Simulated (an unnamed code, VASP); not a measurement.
## Au: VASP beside the unnamed code

```
Au
1.0
     2.72193    0.00000    0.00000
    -1.36097    2.35726    0.00000
     0.00000    0.00000    5.03011
Au
2
Direct
  0.33333 0.66667 0.75000
  0.66667 0.33333 0.25000
```

Change from the starting cell: strain -0.050 along x and y, +0.050 along z, atoms carried along.

Alike in both runs: task single point; functional PBEsol; k mesh 24 × 24 × 12; occupations gaussian, width 0.15 eV; no spin polarisation.

|  | VASP | unnamed code |
| --- | --- | --- |
| version | VASP 6.6.1 | unnamed code |
| potentials or method | VASP PAW PBE potentials, release 64 (Au) | scalar-relativistic, plane waves, PAW |
| plane-wave cutoff (eV) | 520 | 420 |
| valence electrons in the cell | 22 | 38 |

The unnamed code gave:

```
gap on the k mesh at the Fermi level (eV)                     : none
pressure (GPa)                                                : 14.4
traceless stress, the component that is largest in VASP (GPa) : -11.18
```

Task: What did VASP give for the same quantities?

Result: gap on the k mesh at the Fermi level (eV): none; pressure (GPa): 14.0; traceless stress, the component that is largest in VASP (GPa): -11.13.

VASP's potentials were made for PBE, not for PBEsol. A gap of «none» marks a metal or a gap that the smearing closes. VASP's potentials hold 22 valence electrons a cell and the unnamed code's 38, so a difference there can come from the potentials and not from the codes.

Neither program's run includes spin-orbit coupling.

Run times:

- unnamed code: 3.9 s of wall time on 2 threads of an Intel Xeon 6975P-C (Granite Rapids), started by `dft run input.yaml --threads 2 --pin off --max-ram 5120MiB --backend cpu --events-out ev --progress --plain --runs-dir out`.

Each run was timed once on a shared host, so it is rough. A time includes anything else that the run computed. The unnamed code was a development build. These times show the scale of the cost.
